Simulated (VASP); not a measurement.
# CdS (F-43m) in VASP: single point with r2SCAN

Aim: the single point of CdS with r2SCAN.

Program: VASP 6.6.1. These are calculated values, not measurements. Logs are shortened: lines on timing, memory, paths and dates and some standing lists are left out, and cuts for length are marked.

### 1 The cell of the first run

The structure is cubic, space group F-43m (No. 216). Conventional cell: a = 5.824 Å, b = 5.824 Å, c = 5.824 Å, α = 90.00°, β = 90.00°, γ = 90.00°. Within 3.3 Å of Cd (site symmetry -43m) lie 4 S at 2.52 Å. Within 3.3 Å of S (site symmetry -43m) lie 4 Cd at 2.52 Å.

### 2 Single point, r2SCAN

Input file POSCAR:

```
CdS
1.0
    0.0000000000      2.9121733518      2.9121733518
    2.9121733518      0.0000000000      2.9121733518
    2.9121733518      2.9121733518      0.0000000000
Cd S
1 1
Direct
    0.0000000000      0.0000000000      0.0000000000
    0.7500000000      0.7500000000      0.7500000000
```

Input file INCAR.step1:

```
ALGO = Normal
EDIFF = 1E-5
ENCUT = 550
GGA = PE
GGA_COMPAT = False
ISMEAR = 0
LASPH = True
LCHARG = False
LREAL = False
LWAVE = True
NBANDS = 16
NELM = 120
PREC = Accurate
SIGMA = 0.02
```

Input file INCAR.step2:

```
ALGO = Normal
EDIFF = 1E-6
ENCUT = 550
GGA_COMPAT = False
ISIF = 2
ISMEAR = 0
ISTART = 1
LASPH = True
LCHARG = False
LMIXTAU = True
LREAL = False
LWAVE = False
METAGGA = R2SCAN
NBANDS = 16
NELM = 120
PREC = Accurate
SIGMA = 0.02
```

Input file KPOINTS:

```
k-points
0
Gamma
  8 8 8
```

Potentials or basis: VASP PAW PBE potentials, release 64 (Cd, S).

On the command line:

```bash
cat potpaw_PBE.64/Cd/POTCAR potpaw_PBE.64/S/POTCAR > POTCAR
cp INCAR.step1 INCAR
mpirun -np 1 vasp_std > vasp.out
cp INCAR.step2 INCAR
mpirun -np 1 vasp_std > vasp.out
```

OUTCAR:

```text
EDIFF = 1E-6
   ENCUT = 550
   ISIF = 2
   ISMEAR = 0
   ISTART = 1
   LASPH = True
   LREAL = False
   METAGGA = R2SCAN
   NELM = 120
   PREC = Accurate

 ion  position               nearest neighbor table
   1  0.000  0.000  0.000-   2 2.52   2 2.52   2 2.52   2 2.52
   2  0.750  0.750  0.750-   1 2.52   1 2.52   1 2.52   1 2.52

  LATTYP: Found a face centered cubic cell.
 ALAT       =     5.8243467036

  Lattice vectors:

 A1 = (   0.0000000000,   2.9121733518,   2.9121733518)
 A2 = (   2.9121733518,   0.0000000000,   2.9121733518)
 A3 = (   2.9121733518,   2.9121733518,   0.0000000000)

Analysis of symmetry for initial positions (statically):
=====================================================================
 Subroutine PRICEL returns:
 Original cell was already a primitive cell.

 Routine SETGRP: Setting up the symmetry group for a
 face centered cubic supercell.

 Subroutine GETGRP returns: Found 24 space group operations
 (whereof 24 operations were pure point group operations)
 out of a pool of 48 trial point group operations.

The static configuration has the point symmetry T_d .

Analysis of symmetry for dynamics (positions and initial velocities):
=====================================================================
 Subroutine PRICEL returns:
 Original cell was already a primitive cell.

 Routine SETGRP: Setting up the symmetry group for a
 face centered cubic supercell.

 Subroutine GETGRP returns: Found 24 space group operations
 (whereof 24 operations were pure point group operations)
 out of a pool of 48 trial point group operations.

The dynamic configuration has the point symmetry T_d .

 Subroutine INISYM returns: Found 24 space group operations
 (whereof 24 operations are pure point group operations),
 and found     1 'primitive' translations

----------------------------------------------------------------------------------------

                                     Primitive cell

  volume of cell :      49.3948

  direct lattice vectors                    reciprocal lattice vectors
     0.000000000  2.912173352  2.912173352    -0.171693076  0.171693076  0.171693076
     2.912173352  0.000000000  2.912173352     0.171693076 -0.171693076  0.171693076
     2.912173352  2.912173352  0.000000000     0.171693076  0.171693076 -0.171693076

  length of vectors
     4.118435050  4.118435050  4.118435050     0.297381131  0.297381131  0.297381131

[... 78 lines left out ...]
   ENCUT  =  550.0 eV  40.42 Ry    6.36 a.u.   7.88  7.88  7.88*2*pi/ulx,y,z
   NELM   =    120;   NELMIN=  2; NELMDL=  0     # of ELM steps
   EDIFF  = 0.1E-05   stopping-criterion for ELM
   LREAL  =      F    real-space projection
   EDIFFG = 0.1E-04   stopping-criterion for IOM
   NSW    =      0    number of steps for IOM
   IBRION =     -1    ionic relax: 0-MD 1-quasi-New 2-CG
   NFREE  =      0    steps in history (QN), initial steepest desc. (CG)
   ISIF   =      2    stress and relaxation
   ISYM   =      2    0-nonsym 1-usesym 2-fastsym
   POTIM  = 0.5000    time-step for ionic-motion
   TEBEG  =    0.0;   TEEND  =   0.0 temperature during run
   PSTRESS=    0.0 pullay stress
   NELECT =      18.0000    total number of electrons
   NUPDOWN=      -1.0000    fix difference up-down
   EMIN   =  10.00;   EMAX   =-10.00  energy-range for DOS
   EFERMI =   0.00;   METHOD = LEGACY
   ISMEAR =     0;   SIGMA  =   0.02  broadening in eV -4-tet -1-fermi 0-gaus
   EFERMI_NEDOS =   21; number of points for ismear=-14 and -15
   IALGO  =     38    algorithm
   IMIX   =      4    mixing-type and parameters
     AMIX     =   0.40;   BMIX     =  1.00
     AMIX_MAG =   1.60;   BMIX_MAG =  1.00
  volume/ion in A,a.u.               =      24.70       166.67
  Fermi-wavevector in a.u.,A,eV,Ry     =   1.169334  2.209720 18.603806  1.367341
  Thomas-Fermi vector in A             =   2.305808
   LORBIT       =      0    0 simple, 1 ext, 2 COOP (PROOUT), +10 PAW based schemes
   METAGGA = R2SCAN    functional components
   LHFCALC =     F    Hartree Fock is set to
   AEXX    =    0.0000 exact exchange contribution
   IVDW    =     0    specifies the selected vdW correction
   LEPSILON=     F    determine dielectric tensor
   LRPA    =     F    only Hartree local field effects (RPA)
 non-spin polarized calculation
 Gauss-broadening in eV      SIGMA  =   0.02
  energy-cutoff  :      550.00
  volume of cell :       49.39
 maximum number of plane-waves:      1459
   NGX = 15   NGY = 15   NGZ = 15

 number of electron      18.0000004 magnetization

 Free energy of the ion-electron system (eV)
  ---------------------------------------------------
  ext. energy  EPLUGINS =         0.00000000
  ---------------------------------------------------
  free energy    TOTEN  =       -29.67554228 eV

  energy without entropy =      -29.67554228  energy(sigma->0) =      -29.67554228

 E-fermi :   1.2460     XC(G=0):  -9.7563

 val. band max:        1.0893771655   @ k =   0.0000   0.0000   0.0000
 cond. band min:       2.6923417298   @ k =   0.0000   0.0000   0.0000
 fundamental gap:      1.6029645643
 Fermi energy:         1.2460100740

 k-point     1 :       0.0000    0.0000    0.0000
  band No.  band energies     occupation
      1     -11.8159      2.00000
      2      -6.8953      2.00000
      3      -6.8953      2.00000
      4      -6.8953      2.00000
      5      -6.3744      2.00000
      6      -6.3744      2.00000
[... 433 lines left out ...]
      3      -6.6787      2.00000
      4      -6.4013      2.00000
      5      -6.3467      2.00000
      6      -5.8673      2.00000
[... 8 lines left out ...]
     15      13.9833      0.00000
     16      14.9487      0.00000

 [... further k-points ...]

------------------------ aborting loop because EDIFF is reached ----------------------------------------

  FORCE on cell =-STRESS in cart. coord.  units (eV):
  Direction    XX          YY          ZZ          XY          YZ          ZX
  --------------------------------------------------------------------------------------
  -------------------------------------------------------------------------------------
  Total        0.6465974      0.6465974      0.6465974      0.0000000      0.0000000     -0.0000000
  in kB       20.9731108     20.9731108     20.9731108      0.0000000      0.0000000     -0.0000000
  external PRESSURE =      20.9731108 kB  Pullay stress =       0.0000000 kB

 VOLUME and BASIS-vectors are now :
 -----------------------------------------------------------------------------
  energy-cutoff  :      550.00
  volume of cell :       49.39
      direct lattice vectors                 reciprocal lattice vectors
     0.000000000  2.912173352  2.912173352    -0.171693076  0.171693076  0.171693076
     2.912173352  0.000000000  2.912173352     0.171693076 -0.171693076  0.171693076
     2.912173352  2.912173352  0.000000000     0.171693076  0.171693076 -0.171693076

 POSITION                                       TOTAL-FORCE (eV/Angst)
 -----------------------------------------------------------------------------------
      0.00000      0.00000      0.00000        -0.000000     -0.000000     -0.000000
      4.36826      4.36826      4.36826         0.000000      0.000000      0.000000
 -----------------------------------------------------------------------------------
    total drift:                               -0.000000     -0.000000     -0.000000

  FREE ENERGIE OF THE ION-ELECTRON SYSTEM (eV)
  ---------------------------------------------------
  free  energy   TOTEN  =       -29.6755422827 eV

  energy  without entropy=      -29.6755422827  energy(sigma->0) =      -29.67554228
```

OUTCAR.step1:

```text
EDIFF = 1E-5
   ENCUT = 550
   GGA = PE
   ISMEAR = 0
   LASPH = True
[... 676 lines left out ...]
 -----------------------------------------------------------------------------------
      0.00000      0.00000      0.00000         0.000000     -0.000000     -0.000000
      4.36826      4.36826      4.36826        -0.000000      0.000000      0.000000
 -----------------------------------------------------------------------------------
    total drift:                               -0.000000     -0.000000     -0.000000

  FREE ENERGIE OF THE ION-ELECTRON SYSTEM (eV)
  ---------------------------------------------------
  free  energy   TOTEN  =        -6.1164833134 eV

  energy  without entropy=       -6.1164833134  energy(sigma->0) =       -6.11648331
```

OSZICAR.step1:

```text
N       E                     dE             d eps       ncg     rms          rms(c)
DAV:   1     0.114395481690E+03    0.11440E+03   -0.94023E+03   944   0.108E+03
DAV:   2    -0.216663316137E+01   -0.11656E+03   -0.11022E+03  1120   0.261E+02
DAV:   3    -0.663181486190E+01   -0.44652E+01   -0.44566E+01  1152   0.531E+01
DAV:   4    -0.665981579881E+01   -0.28001E-01   -0.27998E-01  1144   0.409E+00
DAV:   5    -0.666019034525E+01   -0.37455E-03   -0.37454E-03  1168   0.449E-01    0.820E+00
DAV:   6    -0.613564333170E+01    0.52455E+00   -0.83305E-01  1376   0.116E+01    0.657E+00
DAV:   7    -0.611607288840E+01    0.19570E-01   -0.19926E-01  1152   0.306E+00    0.318E+00
DAV:   8    -0.611637243871E+01   -0.29955E-03   -0.18428E-02  1080   0.173E+00    0.314E-01
DAV:   9    -0.611629308170E+01    0.79357E-04   -0.21550E-03  1096   0.695E-01    0.577E-02
DAV:  10    -0.611640970592E+01   -0.11662E-03   -0.24432E-04  1152   0.164E-01    0.654E-02
DAV:  11    -0.611649099115E+01   -0.81285E-04   -0.12551E-04  1064   0.912E-02    0.209E-02
DAV:  12    -0.611648331343E+01    0.76777E-05   -0.24693E-05  1056   0.665E-02
   1 F= -.61164833E+01 E0= -.61164833E+01  d E =-.880255E-16
```

Run time: 66 s. Hardware: 1 thread of Intel Xeon 8481C, shared host; peak memory 0.19 GiB.

What came out:

```yaml
Free_energy: -29.6755 eV
Pressure: 2.1 GPa
Band_gap_on_the_k_mesh: 1.60 eV
```

Caveat: the PAW data sets were made with another functional, which shifts forces and pressure a little.
